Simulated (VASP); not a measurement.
# SiSO in VASP: notebook, part 2 of 2

VASP 6.6.1. The steps go on from the part before.

**4. Single point, LDA**

This run uses another cell than the first one, of 71.47 Å³/atom, 1.022 times its volume.

Input file INCAR:

```
SYSTEM = SiSO
PREC = Accurate ; ENCUT = 520
EDIFF = 1E-7 ; ISMEAR = -1
SIGMA = 0.02 ; LREAL = .False.
LASPH = .True. ; NELM = 100
ALGO = Normal ; ISIF = 2
LWAVE = .False. ; LCHARG = .True.
LDIPOL = .True. ; IDIPOL = 3
DIPOL = 0.5 0.5 0.313 ; GGA = CA
LELF = .True. ; LVHAR = .True.
LVACPOTAV = .True. ; NBANDS = 15
```

Input file KPOINTS:

```
Automatic mesh
0
Gamma
  12 12 1
  0 0 0
```

Input file POSCAR:

```
SiSO
1.0
    2.9344772862      0.0000000000      0.0000000000
   -1.4672386431      2.5413318767      0.0000000000
    0.0000000000      0.0000000000     28.7492293624
Si O S
1 1 1
Direct
    0.3333333333      0.6666666667      0.3184609592
    0.6666666667      0.3333333333      0.3537518450
    0.6666666667      0.3333333333      0.2669428045
```

Potentials or basis: VASP PAW LDA potentials, release 64 (Si, O, S).

Command:

```bash
cat potpaw_LDA.64/Si/POTCAR potpaw_LDA.64/O/POTCAR potpaw_LDA.64/S/POTCAR > POTCAR
mpirun -np 1 vasp_std > vasp.out
```

OUTCAR:

```text
SYSTEM = SiSO
   PREC = Accurate
   ENCUT = 520
   EDIFF = 1E-7
   ISMEAR = -1
   LREAL = .False.
   LASPH = .True.
   NELM = 100
   ISIF = 2
   GGA = CA

 ion  position               nearest neighbor table
   1  0.333  0.667  0.318-   2 1.97   2 1.97   2 1.97   3 2.25   3 2.25   3 2.25
   2  0.667  0.333  0.354-   1 1.97   1 1.97   1 1.97
   3  0.667  0.333  0.267-   1 2.25   1 2.25   1 2.25

  LATTYP: Found a hexagonal cell.
 ALAT       =     2.9344772862
 C/A-ratio  =     9.7970529530

[... 532 lines left out ...]
  Direction    XX          YY          ZZ          XY          YZ          ZX
  --------------------------------------------------------------------------------------
  -------------------------------------------------------------------------------------
  Total       -0.9892887     -0.9892887     -0.0053890     -0.0000000      0.0000000     -0.0000000
  in kB       -7.3929077     -7.3929077     -0.0402718     -0.0000000      0.0000000     -0.0000000
  external PRESSURE =      -4.9420291 kB  Pullay stress =       0.0000000 kB

 VOLUME and BASIS-vectors are now :
 -----------------------------------------------------------------------------
  energy-cutoff  :      520.00
  volume of cell :      214.40
      direct lattice vectors                 reciprocal lattice vectors
     2.934477286  0.000000000  0.000000000     0.340776194  0.196747227  0.000000000
    -1.467238643  2.541331877  0.000000000     0.000000000  0.393494454  0.000000000
     0.000000000  0.000000000 28.749229362     0.000000000  0.000000000  0.034783541

 POSITION                                       TOTAL-FORCE (eV/Angst)
 -----------------------------------------------------------------------------------
     -0.00000      1.69422      9.15551        -0.000000      0.000000      0.294557
      1.46724      0.84711     10.17009         0.000000      0.000000     -0.163754
      1.46724      0.84711      7.67440         0.000000     -0.000000     -0.130803
 -----------------------------------------------------------------------------------
    total drift:                               -0.000000      0.000000     -0.000651

  FREE ENERGIE OF THE ION-ELECTRON SYSTEM (eV)
  ---------------------------------------------------
  free  energy   TOTEN  =       -18.4331221619 eV

  energy  without entropy=      -18.4327368737  energy(sigma->0) =      -18.43292952

 vacuum level on the upper side and lower side of the slab         2.955         1.828
```

OSZICAR:

```text
N       E                     dE             d eps       ncg     rms          rms(c)
DAV:   1     0.134871067876E+03    0.13487E+03   -0.52283E+03   578   0.747E+02
DAV:   2    -0.358918487637E+01   -0.13846E+03   -0.12528E+03  1018   0.165E+02
DAV:   3    -0.196379330128E+02   -0.16049E+02   -0.15805E+02   738   0.724E+01
DAV:   4    -0.199947996531E+02   -0.35687E+00   -0.35556E+00   803   0.126E+01
[... 17 lines left out ...]
DAV:  22    -0.184331215786E+02   -0.14087E-05   -0.46432E-08   544   0.559E-04    0.139E-04
DAV:  23    -0.184331218776E+02   -0.29907E-06   -0.41738E-09   601   0.280E-04    0.165E-04
DAV:  24    -0.184331220222E+02   -0.14455E-06   -0.11657E-09   558   0.150E-04    0.402E-05
DAV:  25    -0.184331221307E+02   -0.10849E-06   -0.10793E-09   509   0.121E-04    0.380E-05
DAV:  26    -0.184331221619E+02   -0.31251E-07   -0.17499E-10   621   0.687E-05
   1 F= -.18433122E+02 E0= -.18432930E+02  d E =-.385288E-03
```

stdout:

```text
POSCAR found type information on POSCAR SiO S
 POSCAR found :  3 types and       3 ions
 scaLAPACK will be used
 LDA part: xc-table for (Slater(with rela. corr.)+CA(PZ))
 , standard interpolation
 POSCAR, INCAR and KPOINTS ok, starting setup
 FFT: planning ... GRIDC
 FFT: planning ... GRID_SOFT
 FFT: planning ... GRID
 WAVECAR not read
 entering main loop
```

Run time: 56 s. Hardware: 1 thread of Intel Xeon 6975P-C (Granite Rapids), shared host; peak memory 0.29 GiB.

Results:

```yaml
Free_energy: -18.4331 eV
Largest_force: 0.295 eV/Å
Band_gap_on_the_k_mesh: zero (filled and empty bands touch)
Work_function_of_the_upper_face: 5.85 eV
Work_function_of_the_lower_face: 4.72 eV
```

Forces in eV/Å, atoms in the order of the input:
```
Si   0.000  0.000  0.295
O    0.000  0.000 -0.164
S    0.000  0.000 -0.131
```

**5. Single point, PBEsol**

This run uses another cell than the first one, of 70.97 Å³/atom, 1.015 times its volume.

Input file INCAR:

```
ALGO = Normal
DIPOL = 0.5 0.5 0.313
EDIFF = 1E-7
ENCUT = 520
GGA = PS
IDIPOL = 3
ISIF = 2
ISMEAR = -1
LASPH = True
LCHARG = False
LDIPOL = True
LREAL = False
LWAVE = False
NBANDS = 15
NELM = 100
PREC = Accurate
SIGMA = 0.02
```

Input file KPOINTS:

```
k-points
0
Gamma
  12 12 1
```

Input file POSCAR:

```
SiSO
1.0
    2.9242642204      0.0000000000      0.0000000000
   -1.4621321102      2.5324871023      0.0000000000
    0.0000000000      0.0000000000     28.7492293624
Si O S
1 1 1
Direct
    0.3333333333      0.6666666667      0.3186599371
    0.6666666667      0.3333333333      0.3539958454
    0.6666666667      0.3333333333      0.2664998262
```

Potentials or basis: VASP PAW PBE potentials, release 64 (Si, O, S).

Command:

```bash
cat potpaw_PBE.64/Si/POTCAR potpaw_PBE.64/O/POTCAR potpaw_PBE.64/S/POTCAR > POTCAR
mpirun -np 1 vasp_std > vasp.out
```

OUTCAR:

```text
EDIFF = 1E-7
   ENCUT = 520
   GGA = PS
   ISIF = 2
   ISMEAR = -1
   LASPH = True
   LREAL = False
   NELM = 100
   PREC = Accurate

 ion  position               nearest neighbor table
   1  0.333  0.667  0.319-   2 1.97   2 1.97   2 1.97   3 2.26   3 2.26   3 2.26
   2  0.667  0.333  0.354-   1 1.97   1 1.97   1 1.97
   3  0.667  0.333  0.266-   1 2.26   1 2.26   1 2.26

  LATTYP: Found a hexagonal cell.
 ALAT       =     2.9242642204
 C/A-ratio  =     9.8312694051

  Lattice vectors:

 A1 = (   2.9242642204,   0.0000000000,   0.0000000000)
[... 530 lines left out ...]
  --------------------------------------------------------------------------------------
  -------------------------------------------------------------------------------------
  Total        0.0588341      0.0588341     -0.0207228      0.0000000      0.0000000     -0.0000000
  in kB        0.4427409      0.4427409     -0.1559444      0.0000000      0.0000000     -0.0000000
  external PRESSURE =       0.2431791 kB  Pullay stress =       0.0000000 kB

 VOLUME and BASIS-vectors are now :
 -----------------------------------------------------------------------------
  energy-cutoff  :      520.00
  volume of cell :      212.91
      direct lattice vectors                 reciprocal lattice vectors
     2.924264220  0.000000000  0.000000000     0.341966363  0.197434372  0.000000000
    -1.462132110  2.532487102  0.000000000     0.000000000  0.394868743  0.000000000
     0.000000000  0.000000000 28.749229362     0.000000000  0.000000000  0.034783541

 POSITION                                       TOTAL-FORCE (eV/Angst)
 -----------------------------------------------------------------------------------
     -0.00000      1.68832      9.16123        -0.000000      0.000000     -0.046080
      1.46213      0.84416     10.17711         0.000000     -0.000000      0.033525
      1.46213      0.84416      7.66166         0.000000      0.000000      0.012555
 -----------------------------------------------------------------------------------
    total drift:                               -0.000000      0.000000     -0.000389

  FREE ENERGIE OF THE ION-ELECTRON SYSTEM (eV)
  ---------------------------------------------------
  free  energy   TOTEN  =       -17.4972504690 eV

  energy  without entropy=      -17.4968588208  energy(sigma->0) =      -17.49705464

 vacuum level on the upper side and lower side of the slab         2.843         1.830
```

OSZICAR:

```text
N       E                     dE             d eps       ncg     rms          rms(c)
DAV:   1     0.140662226562E+03    0.14066E+03   -0.53575E+03   578   0.766E+02
DAV:   2    -0.174656667262E+01   -0.14241E+03   -0.12866E+03   997   0.160E+02
DAV:   3    -0.185020451786E+02   -0.16755E+02   -0.16505E+02   759   0.739E+01
[... 18 lines left out ...]
DAV:  22    -0.174972493658E+02   -0.17694E-05   -0.45280E-08   558   0.552E-04    0.225E-04
DAV:  23    -0.174972499973E+02   -0.63156E-06   -0.98097E-09   567   0.318E-04    0.122E-04
DAV:  24    -0.174972502970E+02   -0.29972E-06   -0.38345E-09   573   0.208E-04    0.594E-05
DAV:  25    -0.174972504033E+02   -0.10623E-06   -0.10775E-09   621   0.116E-04    0.411E-05
DAV:  26    -0.174972504690E+02   -0.65776E-07   -0.66078E-10   516   0.104E-04
   1 F= -.17497250E+02 E0= -.17497055E+02  d E =-.391648E-03
```

Run time: 60 s. Hardware: 1 thread of Intel Xeon 6975P-C (Granite Rapids), shared host; peak memory 0.37 GiB.

Results:

| Quantity | Value |
| --- | --- |
| Free energy | -17.4973 eV |
| Largest force | 0.046 eV/Å |
| Band gap on the k mesh | zero (filled and empty bands touch) |

Forces on the atoms (eV/Å):
```
Si   0.000  0.000 -0.046
O    0.000  0.000  0.034
S    0.000  0.000  0.013
```

Caveat: the PAW data sets were made with another functional, which shifts forces and pressure a little.

**6. Single point, PBE**

This run uses another cell than the first one, of 72.40 Å³/atom, 1.035 times its volume.

Input file INCAR:

```
ALGO = Normal ; DIPOL = 0.5 0.5 0.313
EDIFF = 1E-6 ; ENCUT = 520
GGA = PE ; IDIPOL = 3
ISIF = 2 ; ISMEAR = -1
LASPH = T ; LCHARG = T
LDIPOL = T ; LELF = T
LREAL = F ; LVACPOTAV = T
LVHAR = T ; LWAVE = F
NBANDS = 15 ; NELM = 80
PREC = Accurate ; SIGMA = 0.02
```

KPOINTS is that of step 5.

Input file POSCAR:

```
SiSO
1.0
    2.9534999263      0.0000000000      0.0000000000
   -1.4767499631      2.5578059662      0.0000000000
    0.0000000000      0.0000000000     28.7492293624
Si O S
1 1 1
Direct
    0.3333333333      0.6666666667      0.3185926811
    0.6666666667      0.3333333333      0.3542562617
    0.6666666667      0.3333333333      0.2663066659
```

Potentials or basis: VASP PAW PBE potentials, release 64 (Si, O, S).

Command:

```bash
cat potpaw_PBE.64/Si/POTCAR potpaw_PBE.64/O/POTCAR potpaw_PBE.64/S/POTCAR > POTCAR
mpirun -np 1 vasp_std > vasp.out
```

Run time: 47 s. Hardware: 1 thread of Intel Xeon 6975P-C (Granite Rapids), shared host; peak memory 0.38 GiB.

The run converged. Its results:

| Item | Value |
| --- | --- |
| Free energy | -16.3417 eV |
| Largest force | 0.067 eV/Å |
| Band gap on the k mesh | zero (filled and empty bands touch) |

Forces in eV/Å, atoms in the order of the input:
```
Si   0.000  0.000 -0.067
O    0.000  0.000  0.030
S    0.000  0.000  0.037
```

Levels at points of the mesh, in eV from the Fermi level:
| k point | band 6 | band 7 | band 8 | band 9 | band 10 | band 11 |
| --- | --- | --- | --- | --- | --- | --- |
| (0.00, 0.00, 0.00) | -3.68 | -0.25 | 0.00 | 0.00 | 3.92 | 4.71 |
| (0.50, 0.00, 0.00) | -5.85 | -2.26 | -2.14 | 0.45 | 1.00 | 4.71 |

**7. Summary**

```csv
level,potentials or basis,cell,gap on the mesh (eV),largest force (eV/Å),work function (eV)
LDA,"VASP PAW LDA potentials, release 64 (Si, O, S)","a = 2.903, b = 2.903, c = 28.749 Å, angles 90.0, 90.0, 120.0°, 3 atoms",none,0.07,-
PBE,"VASP PAW PBE potentials, release 64 (Si, O, S)","a = 2.934, b = 2.934, c = 28.749 Å, angles 90.0, 90.0, 120.0°, 3 atoms",none,0.51,5.54
LDA,"VASP PAW LDA potentials, release 64 (Si, O, S)","a = 2.934, b = 2.934, c = 28.749 Å, angles 90.0, 90.0, 120.0°, 3 atoms",none,0.29,5.85
PBEsol,"VASP PAW PBE potentials, release 64 (Si, O, S)","a = 2.924, b = 2.924, c = 28.749 Å, angles 90.0, 90.0, 120.0°, 3 atoms",none,0.05,-
PBE,"VASP PAW PBE potentials, release 64 (Si, O, S)","a = 2.953, b = 2.953, c = 28.749 Å, angles 90.0, 90.0, 120.0°, 3 atoms",none,0.07,-
```

Alike in all rows: task single point; no spin polarisation; k mesh 12 × 12 × 1; cutoff (eV) 520; smearing fermi-dirac 0.02 eV.

Caveats: the PAW data sets were made with another functional, which shifts forces and pressure a little (some runs).

Absolute energies hang on the potentials; compare differences alone.
